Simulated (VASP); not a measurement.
# CoF (P-6m2) in VASP: single point with PBE

Aim: the single point of CoF with PBE.

Everything below comes from runs of VASP 6.6.1. Logs are shortened: lines on timing, memory, paths and dates and some standing lists are left out, and cuts for length are marked.

## Step 1: The cell of the first run

It takes space group P-6m2 (No. 187, hexagonal). The conventional cell has a = 2.413 Å, b = 2.413 Å, c = 3.941 Å, α = 90.00°, β = 90.00°, γ = 120.00°. Within 3.2 Å of Co (site symmetry -6m2) lie 6 F at 2.41 Å and 6 Co at 2.41 Å. Within 3.2 Å of F (site symmetry -6m2) lie 6 Co at 2.41 Å and 6 F at 2.41 Å.

## Step 2: Single point, PBE

INCAR reads:

```
PREC = Accurate
ENCUT = 600
EDIFF = 1E-6
ISMEAR = -1
SIGMA = 0.1
LREAL = False
LASPH = True
NELM = 120
ALGO = Normal
ISIF = 2
LWAVE = False
LCHARG = False
GGA = PE
NBANDS = 15
GGA_COMPAT = False
```

KPOINTS reads:

```
regular mesh
0
Gamma
  10 10 5
```

POSCAR reads:

```
CoF
1.0
    2.4133160000      0.0000000000      0.0000000000
   -1.2066580000      2.0899930000      0.0000000000
    0.0000000000      0.0000000000      3.9409300000
Co F
1 1
Direct
    0.0000000000      0.0000000000      0.0000000000
    0.3333330000      0.6666670000      0.5000000000
```

Potentials or basis: VASP PAW PBE potentials, release 64 (Co, F).

On the command line:

```sh
cat potpaw_PBE.64/Co/POTCAR potpaw_PBE.64/F/POTCAR > POTCAR
mpirun -np 1 vasp_std > vasp.out
```

OUTCAR:

```text
PREC = Accurate
   ENCUT = 600
   EDIFF = 1E-6
   ISMEAR = -1
   LREAL = False
   LASPH = True
   NELM = 120
   ISIF = 2
   GGA = PE

 ion  position               nearest neighbor table
   1  0.000  0.000  0.000-   2 2.41   2 2.41   2 2.41   2 2.41   2 2.41   2 2.41
   2  0.333  0.667  0.500-   1 2.41   1 2.41   1 2.41   1 2.41   1 2.41   1 2.41

  LATTYP: Found a hexagonal cell.
 ALAT       =     2.4133160000
 C/A-ratio  =     1.6329937729

  Lattice vectors:

 A1 = (   2.4133160000,   0.0000000000,   0.0000000000)
 A2 = (  -1.2066580000,   2.0899930000,   0.0000000000)
 A3 = (   0.0000000000,   0.0000000000,   3.9409300000)

Analysis of symmetry for initial positions (statically):
=====================================================================
 Subroutine PRICEL returns:
 Original cell was already a primitive cell.

 Routine SETGRP: Setting up the symmetry group for a
 hexagonal supercell.

 Subroutine GETGRP returns: Found 12 space group operations
 (whereof 12 operations were pure point group operations)
 out of a pool of 24 trial point group operations.

The static configuration has the point symmetry D_3h.

Analysis of symmetry for dynamics (positions and initial velocities):
=====================================================================
 Subroutine PRICEL returns:
 Original cell was already a primitive cell.

 Routine SETGRP: Setting up the symmetry group for a
 hexagonal supercell.

 Subroutine GETGRP returns: Found 12 space group operations
 (whereof 12 operations were pure point group operations)
 out of a pool of 24 trial point group operations.

The dynamic configuration has the point symmetry D_3h.

 Subroutine INISYM returns: Found 12 space group operations
 (whereof 12 operations are pure point group operations),
 and found     1 'primitive' translations

----------------------------------------------------------------------------------------

                                     Primitive cell

  volume of cell :      19.8773

  direct lattice vectors                    reciprocal lattice vectors
     2.413316000  0.000000000  0.000000000     0.414367617  0.239235251  0.000000000
    -1.206658000  2.089993000  0.000000000     0.000000000  0.478470502  0.000000000
     0.000000000  0.000000000  3.940930000     0.000000000  0.000000000  0.253747212

  length of vectors
     2.413316000  2.413316032  3.940930000     0.478470508  0.478470502  0.253747212

  position of ions in fractional coordinates (direct lattice)
     0.000000000  0.000000000  0.000000000
     0.333333000  0.666667000  0.500000000

  ion indices of the primitive-cell ions
   primitive index   ion index
                 1           1
                 2           2

----------------------------------------------------------------------------------------

 KPOINTS: regular mesh

Automatic generation of k-mesh.
 Grid dimensions read from file:
 generate k-points for:   10   10    5

 Generating k-lattice:

  Cartesian coordinates                     Fractional coordinates (reciprocal lattice)
     0.041436762  0.023923525  0.000000000     0.100000000  0.000000000  0.000000000
     0.000000000  0.047847050  0.000000000     0.000000000  0.100000000  0.000000000
     0.000000000  0.000000000  0.050749442     0.000000000  0.000000000  0.200000000

  Length of vectors
     0.047847051  0.047847050  0.050749442

  Shift w.r.t. Gamma in fractional coordinates (k-lattice)
     0.000000000  0.000000000  0.000000000

 Subroutine IBZKPT returns following result:
 ===========================================

 Found     42 irreducible k-points:

 Following reciprocal coordinates:
            Coordinates               Weight
  0.000000  0.000000  0.000000      1.000000
  0.100000 -0.000000  0.000000      6.000000
  0.200000 -0.000000  0.000000      6.000000
  0.300000  0.000000  0.000000      6.000000
  0.400000  0.000000  0.000000      6.000000
  0.500000 -0.000000  0.000000      3.000000
[... 16 lines left out ...]
  0.300000  0.100000  0.200000     24.000000
  0.400000  0.100000  0.200000     24.000000
 [... further k-points ...]
   k-points           NKPTS =     42   k-points in BZ     NKDIM =     42   number of bands    NBANDS=     15
   number of dos      NEDOS =    301   number of ions     NIONS =      2
   total plane-waves  NPLWV =  12800
   dimension x,y,z NGX =    20 NGY =   20 NGZ =   32
   dimension x,y,z NGXF=    40 NGYF=   40 NGZF=   64
   ions per type =               1   1
   NGX,Y,Z   is equivalent  to a cutoff of  13.78, 13.78, 13.50 a.u.
   NGXF,Y,Z  is equivalent  to a cutoff of  27.55, 27.55, 27.00 a.u.
 SYSTEM =  unknown system
   PREC   = accura    normal or accurate (medium, high low for compatibility)
   ISTART =      0    job   : 0-new  1-cont  2-samecut
   ICHARG =      2    charge: 1-file 2-atom 10-const
   ISPIN  =      1    spin polarized calculation?
   LNONCOLLINEAR =      F non collinear calculations
   LSORBIT =      F    spin-orbit coupling
   LASPH  =      T    aspherical Exc in radial PAW
   ENCUT  =  600.0 eV  44.10 Ry    6.64 a.u.   4.82  4.82  7.87*2*pi/ulx,y,z
   NELM   =    120;   NELMIN=  2; NELMDL= -5     # of ELM steps
   EDIFF  = 0.1E-05   stopping-criterion for ELM
   LREAL  =      F    real-space projection
   EDIFFG = 0.1E-04   stopping-criterion for IOM
   NSW    =      0    number of steps for IOM
   IBRION =     -1    ionic relax: 0-MD 1-quasi-New 2-CG
   NFREE  =      0    steps in history (QN), initial steepest desc. (CG)
   ISIF   =      2    stress and relaxation
   ISYM   =      2    0-nonsym 1-usesym 2-fastsym
   POTIM  = 0.5000    time-step for ionic-motion
   TEBEG  =    0.0;   TEEND  =   0.0 temperature during run
   PSTRESS=    0.0 pullay stress
   NELECT =      16.0000    total number of electrons
   NUPDOWN=      -1.0000    fix difference up-down
   EMIN   =  10.00;   EMAX   =-10.00  energy-range for DOS
   EFERMI =   0.00;   METHOD = LEGACY
   ISMEAR =    -1;   SIGMA  =   0.10  broadening in eV -4-tet -1-fermi 0-gaus
   EFERMI_NEDOS =   21; number of points for ismear=-14 and -15
   IALGO  =     38    algorithm
   IMIX   =      4    mixing-type and parameters
     AMIX     =   0.40;   BMIX     =  1.00
     AMIX_MAG =   1.60;   BMIX_MAG =  1.00
  volume/ion in A,a.u.               =       9.94        67.07
  Fermi-wavevector in a.u.,A,eV,Ry     =   1.522868  2.877803 31.553635  2.319127
  Thomas-Fermi vector in A             =   2.631389
   LORBIT       =      0    0 simple, 1 ext, 2 COOP (PROOUT), +10 PAW based schemes
   GGA     = PE    functional components
   LHFCALC =     F    Hartree Fock is set to
   AEXX    =    0.0000 exact exchange contribution
   IVDW    =     0    specifies the selected vdW correction
   LEPSILON=     F    determine dielectric tensor
   LRPA    =     F    only Hartree local field effects (RPA)
 non-spin polarized calculation
  energy-cutoff  :      600.00
  volume of cell :       19.88
 maximum number of plane-waves:       673
 NGX is ok and might be reduce to    20

 number of electron      16.0000002 magnetization

 Free energy of the ion-electron system (eV)
  ---------------------------------------------------
  ext. energy  EPLUGINS =         0.00000000
  ---------------------------------------------------
  free energy    TOTEN  =        -8.94508958 eV

  energy without entropy =       -8.78120637  energy(sigma->0) =       -8.86314798

 E-fermi :   5.7785     XC(G=0): -12.2203

 val. band max:        5.7766887947   @ k =   0.3000   0.0000   0.2000
 cond. band min:       5.7843783150   @ k =   0.3000   0.3000   0.0000
 fundamental gap:      0.0076895203
 Fermi energy:         5.7785204290

 k-point     1 :       0.0000    0.0000    0.0000
  band No.  band energies     occupation
      1     -17.3553      2.00000
      2       0.0883      2.00000
      3       0.6917      2.00000
      4       4.0432      2.00000
      5       4.0432      2.00000
      6       4.8302      1.99985
      7       4.8302      1.99985
      8       5.5263      1.85139
      9       5.8610      0.60930
     10       5.8610      0.60929
     11      15.4991      0.00000
     12      21.4297      0.00000
     13      30.9947      0.00000
     14      33.7458      0.00000
     15      33.7458      0.00000

 k-point     2 :       0.1000   -0.0000    0.0000
  band No.  band energies     occupation
      1     -17.2400      2.00000
      2       0.1593      2.00000
      3       1.0301      2.00000
      4       3.5908      2.00000
      5       4.1095      2.00000
      6       4.4460      2.00000
      7       4.8645      1.99979
      8       5.7742      1.02172
      9       5.8222      0.78498
     10       5.9411      0.32881
     11      15.7006      0.00000
     12      21.8208      0.00000
     13      29.2549      0.00000
     14      32.3003      0.00000
     15      32.8303      0.00000

 k-point     3 :       0.2000   -0.0000    0.0000
  band No.  band energies     occupation
      1     -16.9255      2.00000
      2       0.3478      2.00000
      3       1.7096      2.00000
      4       2.6520      2.00000
      5       4.1049      2.00000
      6       4.1444      2.00000
      7       5.1572      1.99600
      8       5.5644      1.78964
      9       5.7213      1.27844
     10       6.4591      0.00221
     11      16.2376      0.00000
     12      22.6678      0.00000
     13      25.4738      0.00000
     14      30.7641      0.00000
     15      30.8695      0.00000
[... 343 lines left out ...]
 k-point    23 :       0.3000    0.1000    0.2000
  band No.  band energies     occupation
      1     -16.2556      2.00000
      2       0.4287      2.00000
      3       0.8572      2.00000
      4       2.8219      2.00000
      5       3.4622      2.00000
      6       4.6713      1.99997
      7       5.0715      1.99830
      8       5.5536      1.80921
      9       6.1302      0.05766
     10       8.5097      0.00000
     11      17.2891      0.00000
     12      19.3174      0.00000
     13      23.7958      0.00000
     14      25.8925      0.00000
     15      27.7868      0.00000

 k-point    24 :       0.4000    0.1000    0.2000
  band No.  band energies     occupation
      1     -15.9985      2.00000
      2       0.0124      2.00000
      3       0.9529      2.00000
      4       2.6031      2.00000
      5       3.2507      2.00000
      6       4.7440      1.99994
      7       5.4765      1.90697
      8       5.7431      1.17520
      9       6.1732      0.03791
     10      10.1037      0.00000
     11      15.7681      0.00000
     12      18.8751      0.00000
     13      23.0802      0.00000
     14      24.2019      0.00000
     15      28.1217      0.00000

 [... further k-points ...]

------------------------ aborting loop because EDIFF is reached ----------------------------------------

  FORCE on cell =-STRESS in cart. coord.  units (eV):
  Direction    XX          YY          ZZ          XY          YZ          ZX
  --------------------------------------------------------------------------------------
  -------------------------------------------------------------------------------------
  Total        1.9085081      1.9085082     -4.2140669      0.0000000     -0.0000000      0.0000000
  in kB      153.8320567    153.8320621   -339.6677100      0.0000000     -0.0000000      0.0000000
  external PRESSURE =     -10.6678637 kB  Pullay stress =       0.0000000 kB

 VOLUME and BASIS-vectors are now :
 -----------------------------------------------------------------------------
  energy-cutoff  :      600.00
  volume of cell :       19.88
      direct lattice vectors                 reciprocal lattice vectors
     2.413316000  0.000000000  0.000000000     0.414367617  0.239235251  0.000000000
    -1.206658000  2.089993000  0.000000000     0.000000000  0.478470502  0.000000000
     0.000000000  0.000000000  3.940930000     0.000000000  0.000000000  0.253747212

 POSITION                                       TOTAL-FORCE (eV/Angst)
 -----------------------------------------------------------------------------------
      0.00000      0.00000      0.00000         0.000000      0.000000      0.000000
     -0.00000      1.39333      1.97046        -0.000000      0.000000      0.000000
 -----------------------------------------------------------------------------------
    total drift:                                0.002131     -0.001230      0.000000

  FREE ENERGIE OF THE ION-ELECTRON SYSTEM (eV)
  ---------------------------------------------------
  free  energy   TOTEN  =        -8.9450895815 eV

  energy  without entropy=       -8.7812063718  energy(sigma->0) =       -8.86314798
```

Wall time 13 s (1 thread of Intel Xeon 8481C, shared host); peak memory 0.14 GiB.

What came out:

```yaml
Free_energy: -8.9451 eV
Pressure: -1.1 GPa
Band_gap_on_the_k_mesh: zero (bands 8 and 9 overlap by 0.35 eV)
```

Caveat: the stress differs along the axes, from -34 to 15 GPa; the run has no spin polarisation; semilocal functionals often make such compounds metallic where correlation or magnetic order opens a gap, which also shifts bond lengths. Spin polarisation is off, so any magnetic state and its effect on volume and gap are missing.
